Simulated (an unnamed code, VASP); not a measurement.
Mg16CO in VASP and in the unnamed code

```
Mg O C
1.0
     6.30151    0.00000    0.00000
    -3.15075    5.45726    0.00000
     0.00000    0.00000   26.35840
Mg O C
16 1 1
Direct
  0.33333 0.16667 0.15175
  0.33333 0.66667 0.15175
  0.83333 0.16667 0.15175
  0.83333 0.66667 0.15175
  0.16667 0.33333 0.24752
  0.16667 0.83333 0.24752
  0.66667 0.33333 0.24752
  0.66667 0.83333 0.24752
  0.33333 0.16667 0.34218
  0.33333 0.66667 0.34218
  0.83333 0.16667 0.34218
  0.83333 0.66667 0.34218
  0.16667 0.33333 0.44041
  0.16667 0.83333 0.44041
  0.66667 0.33333 0.44041
  0.66667 0.83333 0.44041
  0.16667 0.58333 0.57699
  0.16667 0.58333 0.62061
```

Alike in both runs: task single point; functional PBE; dispersion D3(BJ); k mesh 6 × 6 × 1; occupations gaussian, width 0.1 eV; no spin polarisation.

|  | VASP | unnamed code |
| --- | --- | --- |
| version | VASP 6.6.1 | unnamed code |
| potentials or method | VASP PAW PBE potentials, release 64 (Mg, O, C) | scalar-relativistic, plane waves, PAW |
| plane-wave cutoff (eV) | 520 | 420 |
| valence electrons in the cell | 42 | 170 |

```tsv
	VASP	unnamed code	unnamed code less VASP
gap on the k mesh at the Fermi level (eV)	none	none	-
rms of the force components (eV/Å)	0.146	0.302	+0.1565
```

Atom by atom the forces differ by 0.161 eV/Å (rms over components). A gap of «none» marks a metal or a gap that the smearing closes. One of these differences is far larger than is usual between the two programs; its cause wasn't traced. VASP's potentials hold 42 valence electrons a cell and the unnamed code's 170, so a difference there can come from the potentials and not from the codes.

Noted on VASP's run: the standard files for N, O and F lose accuracy on very short bonds.

How long it took:

|  | VASP | unnamed code |
| --- | --- | --- |
| wall time | not given | 31 s |
| run on | 1 core | 4 threads |
| processor | virtual AMD Turin | Intel Xeon Platinum 8259CL (Skylake/Cascade Lake) |
| launch command | `mpirun -np 1 vasp_std > vasp.out` | `dft run input.yaml --threads 4 --pin off --max-ram 12288MiB --backend cpu --events-out ev --progress --plain --runs-dir out` |

Each run was timed once on a host shared with other jobs, which can slow it. A run may also have computed things that aren't shown. The unnamed code was a development build. These times show the scale of the cost.
